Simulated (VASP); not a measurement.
Runs of VASP 6.6.1 on Au. The structure is that of space group Fm-3m (No. 225), or close to it. The cells are those of the table. 

| task | level | spin | U | cell | k mesh | cutoff (eV) | smearing | dipole correction | grid for exact exchange (PRECFOCK) | share of exact exchange | tolerance level | purpose | gap on the mesh (eV) | pressure (GPa) | moment (μB) |
| --- | --- | --- | --- | --- | --- | --- | --- | --- | --- | --- | --- | --- | --- | --- | --- |
| single point | r2SCAN0 | off | - | a = 2.934 Å, angles 60.0°, 1 atom | 6 × 6 × 6 | 520 | fermi-dirac 0.05 eV | no | Normal | 0.25 | - | - | none | -2.6 | - |
| relaxation of cell and atoms | PBE+D3(BJ) | off | - | relaxed from a = 2.934 Å, angles 60.0°, 1 atom | 15 × 15 × 15 | 650 | methfessel-paxton of order 2 0.05 eV | - | - | - | standard | cell | none | 0.0 | - |
| single point | r2SCAN0 | off | - | a = 2.916 Å, angles 60.0°, 1 atom | 6 × 6 × 6 | 520 | fermi-dirac 0.05 eV | no | Normal | 0.25 | - | - | none | (a) | - |
| single point | r2SCAN+D3(BJ)+U | non-collinear, zero start, SOC | Au d U = 7.0 eV | a = 2.878 Å, angles 60.0°, 1 atom | 8 × 8 × 8 | 520 | gaussian 0.05 eV | no | - | - | - | - | - | -0.3 | 0.00 |
| single point | HSE06 | non-collinear, zero start, SOC | - | a = 2.878 Å, angles 60.0°, 1 atom | 5 × 5 × 5 | 520 | fermi-dirac 0.05 eV | no | Normal | 0.25 | - | - | - | 4.9 | 0.00 |

Alike in all rows: potentials or basis VASP PAW PBE potentials, release 64 (Au).

Question: Estimate the missing entries.

Answer: (a) 0.2.

Caveats: some runs use coarse meshes; the PAW data sets were made with another functional, which shifts forces and pressure a little (at least some runs); spin-orbit coupling is left out, which moves the levels of the heavy elements (at least some runs); the U is typed as a test and isn't derived for this compound (at least some runs).

A k mesh can miss the band edges, and rows without SOC leave out spin-orbit coupling on Au.

A gap of «none» marks levels without a gap at the run's occupations.

Wall-clock times: r2SCAN+D3(BJ)+U single point with spin-orbit coupling, 1.8 min; PBE+D3(BJ) cell relaxation, 4.7 min; r2SCAN0 single point (2 runs), 9.4 to 9.6 min each; HSE06 single point with spin-orbit coupling, 14 min. They ran on one MPI rank of various AMD EPYC and Intel Xeon processors. Launch command of the longest: `mpirun -np 1 vasp_ncl > vasp.out`. This isn't a like-for-like benchmark. The hosts were shared with other jobs.
